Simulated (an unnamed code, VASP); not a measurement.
TiSi16: VASP beside the unnamed code

```
Si Ti
1.0
     0.00000    5.43000    5.43000
     5.43000    0.00000    5.43000
     5.43000    5.43000    0.00000
Si Ti
16 1
Direct
  0.00638 0.00728 0.99883
  0.12696 0.12788 0.13165
  0.00242 0.00337 0.50201
  0.12590 0.12686 0.62551
  0.00749 0.50155 0.00022
  0.14084 0.62524 0.12388
  0.00625 0.50022 0.50600
  0.12692 0.63299 0.62657
  0.50062 0.00839 0.00025
  0.62432 0.14173 0.12393
  0.49925 0.00720 0.50604
  0.63205 0.12786 0.62659
  0.50472 0.50561 0.00454
  0.62581 0.62668 0.12547
  0.50058 0.50153 0.50719
  0.62419 0.62516 0.64063
  0.75424 0.75513 0.25397
```

Alike in both runs: functional LDA; k mesh 2 × 2 × 2; occupations fermi-dirac, width 0.02 eV; no spin polarisation.

The unnamed code relaxed the structure, and its values are those at the end. VASP's run is a single point on that final structure, the one shown.

|  | VASP | unnamed code |
| --- | --- | --- |
| version | VASP 6.6.1 | unnamed code |
| potentials or method | VASP PAW LDA potentials, release 64 (Si, Ti_sv), cutoff 520 eV | scalar-relativistic, plane waves, PAW |
| valence electrons in the cell | 76 | 76 |

```csv
,VASP,unnamed code,unnamed code less VASP
rms of the force components (eV/Å),0.009,0.009,-0.0004
```

LDA's correlation is that of Perdew and Zunger in VASP and of Perdew and Wang (1992) in the unnamed code.

The k mesh is coarse, so the values compare programs but aren't converged.

Run times:

|  | VASP | unnamed code |
| --- | --- | --- |
| wall time | not given | 77 s |
| run on | 1 core | 1 thread |
| processor | AMD EPYC 9R45 (Zen 5) | Arm Neoverse V1 |
| launch command | `mpirun -np 1 vasp_std > vasp.out` | `dft run input.yaml --threads 1 --pin off --max-ram 3072MiB --backend cpu --events-out ev --progress --plain --runs-dir out` |

Each run was timed once on a shared host, so it is rough. The unnamed code's time covers its whole relaxation, of 10 steps. The unnamed code was a development build. These times show the scale of the cost.
